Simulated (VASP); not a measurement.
# Y2CF2 (P-3m1) in VASP: a series of runs

Y2CF2 is run at these levels: PBE; tasks: single point, relaxation of cell and atoms.

Program: VASP 6.6.1. These are calculated values, not measurements. Logs are shortened: lines on timing, memory, paths and dates and some standing lists are left out, and cuts for length are marked.

## Step 1: The cell of the first run

Symmetry: P-3m1, No. 164, trigonal system. Conventional cell: a = 3.659 Å, b = 3.659 Å, c = 6.475 Å, α = 90.00°, β = 90.00°, γ = 120.00°. Within 3.2 Å of Y (site symmetry 3m) lie 4 F at 2.39 to 2.65 Å and 3 C at 2.51 Å. Within 3.3 Å of C (site symmetry -3m) lie 6 Y at 2.51 Å and 6 F at 3.25 Å. Within 3.3 Å of F (site symmetry 3m) lie 4 Y at 2.39 to 2.65 Å and 3 F at 2.61 Å and 3 C at 3.25 Å.

## Step 2: Single point, PBE

INCAR

```
SYSTEM = Y2CF2
ALGO = Normal
EDIFF = 1E-6
ENCUT = 520
GGA = PE
ISIF = 2
ISMEAR = 0
LASPH = .TRUE.
LCHARG = .FALSE.
LREAL = .FALSE.
LWAVE = .FALSE.
NBANDS = 28
NELM = 60
PREC = Accurate
SIGMA = 0.02
```

KPOINTS

```
k-points
0
G
  9 9 4
  0 0 0
```

POSCAR

```
Y2CF2
1.0
    3.6592257262      0.0000000000      0.0000000000
   -1.8296128631      3.1689824371      0.0000000000
    0.0000000000      0.0000000000      6.4746274084
Y C F
2 1 2
Direct
    0.3333333333      0.6666666667      0.2096756881
    0.6666666667      0.3333333333      0.7903243119
    0.0000000000      0.0000000000      0.0000000000
    0.3333333333      0.6666666667      0.6182228897
    0.6666666667      0.3333333333      0.3817771103
```

Potentials or basis: VASP PAW PBE potentials, release 64 (Y_sv, C, F).

Launch:

```
$ cat potpaw_PBE.64/Y_sv/POTCAR potpaw_PBE.64/C/POTCAR potpaw_PBE.64/F/POTCAR > POTCAR
$ mpirun -np 1 vasp_std > vasp.out
```

OUTCAR:

```text
SYSTEM = Y2CF2
   EDIFF = 1E-6
   ENCUT = 520
   GGA = PE
   ISIF = 2
   ISMEAR = 0
   LASPH = .TRUE.
   LREAL = .FALSE.
   NELM = 60
   PREC = Accurate

 ion  position               nearest neighbor table
   1  0.333  0.667  0.210-   5 2.39   5 2.39   5 2.39   3 2.51   3 2.51   3 2.51   4 2.65   2 3.44
                             2 3.44   2 3.44   2 4.31   2 4.31   2 4.31
   2  0.667  0.333  0.790-   4 2.39   4 2.39   4 2.39   3 2.51   3 2.51   3 2.51   5 2.65   1 3.44
                             1 3.44   1 3.44   1 4.31   1 4.31   1 4.31
   3  0.000  0.000  0.000-   1 2.51   2 2.51   2 2.51   1 2.51   2 2.51   1 2.51
   4  0.333  0.667  0.618-   2 2.39   2 2.39   2 2.39   1 2.65
   5  0.667  0.333  0.382-   1 2.39   1 2.39   1 2.39   2 2.65

  LATTYP: Found a hexagonal cell.
 ALAT       =     3.6592257262
 C/A-ratio  =     1.7693981987

  Lattice vectors:

 A1 = (   3.6592257262,   0.0000000000,   0.0000000000)
 A2 = (  -1.8296128631,   3.1689824371,   0.0000000000)
 A3 = (   0.0000000000,   0.0000000000,   6.4746274084)

Analysis of symmetry for initial positions (statically):
=====================================================================
 Subroutine PRICEL returns:
 Original cell was already a primitive cell.

 Routine SETGRP: Setting up the symmetry group for a
 hexagonal supercell.

 Subroutine GETGRP returns: Found 12 space group operations
 (whereof 12 operations were pure point group operations)
 out of a pool of 24 trial point group operations.

The static configuration has the point symmetry D_3d.

Analysis of symmetry for dynamics (positions and initial velocities):
=====================================================================
 Subroutine PRICEL returns:
 Original cell was already a primitive cell.

 Routine SETGRP: Setting up the symmetry group for a
 hexagonal supercell.

 Subroutine GETGRP returns: Found 12 space group operations
 (whereof 12 operations were pure point group operations)
 out of a pool of 24 trial point group operations.

The dynamic configuration has the point symmetry D_3d.

 Subroutine INISYM returns: Found 12 space group operations
 (whereof 12 operations are pure point group operations),
 and found     1 'primitive' translations

----------------------------------------------------------------------------------------

                                     Primitive cell

  volume of cell :      75.0799
[... 95 lines left out ...]
   EDIFF  = 0.1E-05   stopping-criterion for ELM
   LREAL  =      F    real-space projection
   EDIFFG = 0.1E-04   stopping-criterion for IOM
   NSW    =      0    number of steps for IOM
   IBRION =     -1    ionic relax: 0-MD 1-quasi-New 2-CG
   NFREE  =      0    steps in history (QN), initial steepest desc. (CG)
   ISIF   =      2    stress and relaxation
   ISYM   =      2    0-nonsym 1-usesym 2-fastsym
   POTIM  = 0.5000    time-step for ionic-motion
   TEBEG  =    0.0;   TEEND  =   0.0 temperature during run
   PSTRESS=    0.0 pullay stress
   NELECT =      40.0000    total number of electrons
   NUPDOWN=      -1.0000    fix difference up-down
   EMIN   =  10.00;   EMAX   =-10.00  energy-range for DOS
   EFERMI =   0.00;   METHOD = LEGACY
   ISMEAR =     0;   SIGMA  =   0.02  broadening in eV -4-tet -1-fermi 0-gaus
   EFERMI_NEDOS =   21; number of points for ismear=-14 and -15
   IALGO  =     38    algorithm
   IMIX   =      4    mixing-type and parameters
     AMIX     =   0.40;   BMIX     =  1.00
     AMIX_MAG =   1.60;   BMIX_MAG =  1.00
  volume/ion in A,a.u.               =      15.02       101.33
  Fermi-wavevector in a.u.,A,eV,Ry     =   1.327151  2.507951 23.964334  1.761329
  Thomas-Fermi vector in A             =   2.456484
   LORBIT       =      0    0 simple, 1 ext, 2 COOP (PROOUT), +10 PAW based schemes
   GGA     = PE    functional components
   LHFCALC =     F    Hartree Fock is set to
   AEXX    =    0.0000 exact exchange contribution
   IVDW    =     0    specifies the selected vdW correction
   LEPSILON=     F    determine dielectric tensor
   LRPA    =     F    only Hartree local field effects (RPA)
 non-spin polarized calculation
 Gauss-broadening in eV      SIGMA  =   0.02
  energy-cutoff  :      520.00
  volume of cell :       75.08
 maximum number of plane-waves:      2040
   NGX = 13   NGY = 13   NGZ = 25

 number of electron      40.0000014 magnetization

 Free energy of the ion-electron system (eV)
  ---------------------------------------------------
  ext. energy  EPLUGINS =         0.00000000
  ---------------------------------------------------
  free energy    TOTEN  =       -37.90367478 eV

  energy without entropy =      -37.90367478  energy(sigma->0) =      -37.90367478

 E-fermi :   3.7625     XC(G=0): -10.4159

 val. band max:        3.6394158436   @ k =   0.0000   0.0000   0.5000
 cond. band min:       4.8182539725   @ k =   0.4444  -0.0000   0.0000
 fundamental gap:      1.1788381289
 Fermi energy:         3.7625395095

 k-point     1 :       0.0000    0.0000    0.0000
  band No.  band energies     occupation
      1     -37.9739      2.00000
      2     -37.9121      2.00000
      3     -21.3890      2.00000
      4     -20.6509      2.00000
      5     -17.8823      2.00000
      6     -17.8145      2.00000
[... 733 lines left out ...]
     27       9.3267      0.00000
     28       9.9331      0.00000

 [... further k-points ...]

------------------------ aborting loop because EDIFF is reached ----------------------------------------

  FORCE on cell =-STRESS in cart. coord.  units (eV):
  Direction    XX          YY          ZZ          XY          YZ          ZX
  --------------------------------------------------------------------------------------
  -------------------------------------------------------------------------------------
  Total       -0.0662387     -0.0662387     -0.0719767     -0.0000000      0.0000000      0.0000000
  in kB       -1.4135092     -1.4135092     -1.5359557     -0.0000000      0.0000000      0.0000000
  external PRESSURE =      -1.4543247 kB  Pullay stress =       0.0000000 kB

 VOLUME and BASIS-vectors are now :
 -----------------------------------------------------------------------------
  energy-cutoff  :      520.00
  volume of cell :       75.08
      direct lattice vectors                 reciprocal lattice vectors
     3.659225726  0.000000000  0.000000000     0.273281857  0.157779353  0.000000000
    -1.829612863  3.168982437  0.000000000     0.000000000  0.315558707  0.000000000
     0.000000000  0.000000000  6.474627408     0.000000000  0.000000000  0.154449042

 POSITION                                       TOTAL-FORCE (eV/Angst)
 -----------------------------------------------------------------------------------
     -0.00000      2.11265      1.35757        -0.000000      0.000000     -0.009085
      1.82961      1.05633      5.11706         0.000000     -0.000000      0.009085
      0.00000      0.00000      0.00000         0.000000      0.000000     -0.000000
     -0.00000      2.11265      4.00276        -0.000000      0.000000     -0.002370
      1.82961      1.05633      2.47186        -0.000000      0.000000      0.002370
 -----------------------------------------------------------------------------------
    total drift:                                0.000000      0.000000     -0.000000

  FREE ENERGIE OF THE ION-ELECTRON SYSTEM (eV)
  ---------------------------------------------------
  free  energy   TOTEN  =       -37.9036747835 eV

  energy  without entropy=      -37.9036747835  energy(sigma->0) =      -37.90367478
```

Wall time 86 s (1 thread of Intel Xeon (Emerald Rapids), shared host); peak memory 0.25 GiB.

Results:

```yaml
Free_energy: -37.9037 eV
Pressure: -0.1 GPa
Largest_force: 0.009 eV/Å
Band_gap_on_the_k_mesh: 1.18 eV (least direct gap 1.33 eV)
```

Forces on the atoms (eV/Å):
```
Y    0.000  0.000 -0.009
Y    0.000  0.000  0.009
C    0.000  0.000  0.000
F    0.000  0.000 -0.002
F    0.000  0.000  0.002
```

## Step 3: Relaxation of cell and atoms, PBE

This run uses another cell than the first one, of 14.65 Å³/atom.

INCAR

```
PREC     = Accurate       # precision mode
ENCUT    = 600            # plane-wave cutoff, eV
EDIFF    = 1E-7           # SCF threshold, eV
ISMEAR   = 0              # smearing method
SIGMA    = 0.02           # smearing width, eV
LREAL    = F              # projectors in reciprocal space
LASPH    = T              # aspherical terms in the spheres
NELM     = 100            # most SCF steps
ALGO     = Normal         # electronic algorithm
ISIF     = 3              # what is computed and relaxed
LWAVE    = F              # write WAVECAR
LCHARG   = F              # write CHGCAR
GGA      = PE             # functional
IBRION   = 2              # ionic algorithm
NSW      = 100            # ionic steps
EDIFFG   = -0.005         # ionic threshold
```

KPOINTS

```
Automatic mesh
0
Gamma
  9 9 4
```

POSCAR

```
Y2CF2
1.0
    3.6651000000      0.0000000000      0.0000000000
   -1.8325500000      3.1740697100      0.0000000000
    0.0000000000      0.0000000000      6.2969700000
Y C F
2 1 2
Direct
    0.3333333300      0.6666666700      0.2145000000
    0.6666666700      0.3333333300      0.7855000000
    0.0000000000      0.0000000000      0.0000000000
    0.3333333300      0.6666666700      0.6031000000
    0.6666666700      0.3333333300      0.3969000000
```

Potentials or basis: VASP PAW PBE potentials, release 64 (Y_sv, C, F).

Launch:

```
$ cat potpaw_PBE.64/Y_sv/POTCAR potpaw_PBE.64/C/POTCAR potpaw_PBE.64/F/POTCAR > POTCAR
$ mpirun -np 1 vasp_std > vasp.out
```

It took 13 min on 1 thread of Intel Xeon (Emerald Rapids), shared host; peak memory 0.28 GiB.

It converged, with:

```
Free energy                           : -37.9056 eV
Relaxed volume                        : 14.99 Å³/atom
Relaxed cell                          : a = 3.658 Å, b = 3.658 Å, c = 6.469 Å, α = 90.00°, β = 90.00°, γ = 120.00°
Space group after relaxing (to 0.1 Å) : P-3m1 (No. 164)
Energy gained by relaxing             : 10.7 meV/atom
Ionic steps                           : 11
Pressure after relaxing               : 0.0 GPa
Largest force after relaxing          : 0.003 eV/Å
Band gap on the k mesh                : 1.18 eV (least direct gap 1.33 eV)
```

Forces on the atoms (eV/Å):
```
Y    0.000  0.000  0.001
Y    0.000  0.000 -0.001
C    0.000  0.000  0.000
F    0.000  0.000 -0.003
F    0.000  0.000  0.003
```

The path:
```
step  energy change (eV)  largest force (eV/Å)  pressure (GPa)  volume (Å³)
   1              0.0000                0.5325            1.70        73.25
   2             -0.0260                0.3310           -0.98        74.92
   3             -0.0267                0.2966           -1.45        75.24
   4             -0.0459                0.1008           -0.35        74.73
   5             -0.0491                0.0315            0.39        74.42
   6             -0.0522                0.0466            0.03        74.74
   7             -0.0532                0.0705           -0.34        75.10
   8             -0.0533                0.0589            0.33        74.79
   9             -0.0537                0.0076            0.01        74.94
  10             -0.0537                0.0077            0.00        74.94
  11             -0.0537                0.0034           -0.02        74.95
```

Final structure:
```yaml
crystal:
  lattice:
    - [3.65755, 0.00000, 0.00000]
    - [-1.82877, 3.16753, 0.00000]
    - [0.00000, 0.00000, 6.46935]
  atoms:
    - { symbol: Y, position: [0.33333, 0.66667, 0.20971] }
    - { symbol: Y, position: [0.66667, 0.33333, 0.79029] }
    - { symbol: C, position: [0.00000, 0.00000, 0.00000] }
    - { symbol: F, position: [0.33333, 0.66667, 0.61811] }
    - { symbol: F, position: [0.66667, 0.33333, 0.38189] }
```

Levels at points of the mesh, in eV from the valence-band top:
| k point | band 16 | band 17 | band 18 | band 19 | band 20 | band 21 | band 22 | band 23 | band 24 |
| --- | --- | --- | --- | --- | --- | --- | --- | --- | --- |
| (0.00, 0.00, 0.00) | -5.84 | -5.84 | -1.26 | -0.01 | -0.01 | 2.99 | 2.99 | 3.11 | 3.90 |
| (0.00, 0.00, 0.50) | -5.79 | -5.34 | -1.47 | 0.00 | 0.00 | 3.10 | 3.10 | 3.28 | 4.22 |

A k mesh can miss the band edges.
